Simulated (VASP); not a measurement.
Write the native input for VASP 6.6.1 that does the following.

```yaml
Task: single point
Functional: LDA
Potentials_or_basis: VASP PAW LDA potentials, release 64 (Hg)
Cutoff: 520 eV
k_mesh: 18 × 18 × 18
Occupations: fermi-dirac, width 0.08 eV
Spin: no spin polarisation
Dipole_correction: no
Further_INCAR_settings: ALGO = Normal; EDIFF = 1e-06; NBANDS = 12
```

The structure of Hg lies in POSCAR:

```
Hg
1.0
   -1.5024464241      1.5024464241      1.5024464241
    1.5024464241     -1.5024464241      1.5024464241
    1.5024464241      1.5024464241     -1.5024464241
Hg
1
Direct
    0.0000000000      0.0000000000      0.0000000000
```

The input as run:

INCAR

```
  ALGO = Normal
  EDIFF = 1E-6
  ENCUT = 520
  GGA = CA
  ISIF = 2
  ISMEAR = -1
  LASPH = T
  LCHARG = F
  LREAL = F
  LWAVE = F
  NBANDS = 12
  NELM = 80
  PREC = Accurate
  SIGMA = 0.08
```

KPOINTS

```
k-points
0
Gamma
  18 18 18
```

Potentials or basis: VASP PAW LDA potentials, release 64 (Hg).

Run with:

```console
$ cat potpaw_LDA.64/Hg/POTCAR > POTCAR
$ mpirun -np 1 vasp_std > vasp.out
```

Results of the run:

| Property | Result |
| --- | --- |
| Pressure | 139.0 GPa |
| Band gap on the k mesh | zero (bands 6 and 7 overlap by 3.19 eV) |

Caveat: the cell stands under pressure; spin-orbit coupling is left out, which moves the levels of the heavy elements.

Run time: 13 s on 1 thread of Intel Xeon 8481C, with other jobs on the host, peak memory 0.15 GiB.
